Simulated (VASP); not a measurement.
A run of VASP 6.6.1 is set up as follows.

Contents of INCAR:

```
ALGO = Normal ; EDIFF = 1E-6
ENCUT = 520 ; GGA = PE
ISIF = 2 ; ISMEAR = 0
LASPH = T ; LCHARG = T
LELF = T ; LREAL = F
LVHAR = T ; LWAVE = F
NBANDS = 19 ; NELM = 60
PREC = Accurate ; SIGMA = 0.1
```

The input KPOINTS:

```
k-points
0
Gamma
  6 6 4
```

The input POSCAR:

```
Al4Pt
1.0
    4.2134689100      0.0000000000      0.0000000000
   -2.1067344500      3.6489711100      0.0000000000
    0.0000000000      0.0000000000      4.9151392300
Al Pt
4 1
Direct
    0.3333333300      0.6666666700      0.2640011200
    0.3333333300      0.6666666700      0.7359988800
    0.6666666700      0.3333333300      0.0000000000
    0.0000000000      0.0000000000      0.5000000000
    0.6666666700      0.3333333300      0.5000000000
```

Potentials or basis: VASP PAW PBE potentials, release 64 (Al, Pt).

Launch:

```console
$ cat potpaw_PBE.64/Al/POTCAR potpaw_PBE.64/Pt/POTCAR > POTCAR
$ mpirun -np 1 vasp_std > vasp.out
```

Task: Predict the pressure.

Result: 20.8 GPa.

Task: Predict the band gap on the k mesh.

Result: Zero (bands 11 and 12 overlap by 0.78 eV).

Forces on the atoms (eV/Å):
```
Al   0.000  0.000 -3.171
Al   0.000  0.000  3.171
Al   0.000  0.000  0.000
Al   0.000  0.000  0.000
Pt   0.000  0.000  0.000
```

Caveat: the cell stands under pressure; spin-orbit coupling is left out, which moves the levels of the heavy elements; forces of over 1 eV/Å act on the atoms, so gaps and moduli don't describe the material at rest.

Timing: the PBE single point behind this (5 atoms in its input) took 28 s (wall time) on one MPI rank of Intel Xeon Platinum 8375C (Ice Lake). The host was shared, so the time is rough.
